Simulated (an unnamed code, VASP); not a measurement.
Ir: VASP beside the unnamed code

```
Ir
1.0
     0.00000    1.90545    1.90545
     1.90545    0.00000    1.90545
     1.90545    1.90545    0.00000
Ir
1
Direct
  0.00000 0.00000 0.00000
```

Alike in both runs: functional LDA; k mesh 18 × 18 × 18; occupations gaussian, width 0.1 eV; no spin polarisation.

The unnamed code relaxed the structure, and its values are those at the end. VASP's run is a single point on that final structure, the one shown.

```csv
,VASP,unnamed code
version,VASP 6.6.1,unnamed code
potentials or method,"VASP PAW LDA potentials, release 64 (Ir)","scalar-relativistic, plane waves, PAW"
plane-wave cutoff (eV),500,420
valence electrons in the cell,9,17
```

VASP gave:

```
gap on the k mesh at the Fermi level (eV) : none
pressure (GPa)                            : 2.6
```

Problem. What did the unnamed code give for the same quantities?

Solution. gap on the k mesh at the Fermi level (eV): none; pressure (GPa): 0.0.

The unnamed code warns that its potentials were made for another functional, while VASP's fit it. LDA's correlation is that of Perdew and Zunger in VASP and of Perdew and Wang (1992) in the unnamed code. A gap of «none» marks a metal or a gap that the smearing closes. VASP's potentials hold 9 valence electrons a cell and the unnamed code's 17, so a difference there can come from the potentials and not from the codes.

Neither program's run includes spin-orbit coupling.

Cost of the runs:

|  | VASP | unnamed code |
| --- | --- | --- |
| wall time | not given | 1.4 s |
| run on | 1 core | 4 threads |
| processor | Intel Xeon 8259CL | AMD EPYC 9R45 (Zen 5) |
| launch command | `mpirun -np 1 vasp_std > vasp.out` | `dft run input.yaml --threads 4 --pin off --max-ram 10240MiB --backend cpu --events-out ev --progress --plain --runs-dir out` |

Each run was timed once on a host shared with other jobs, which can slow it. The unnamed code's time covers its whole relaxation, of 5 steps. The unnamed code was a development build.
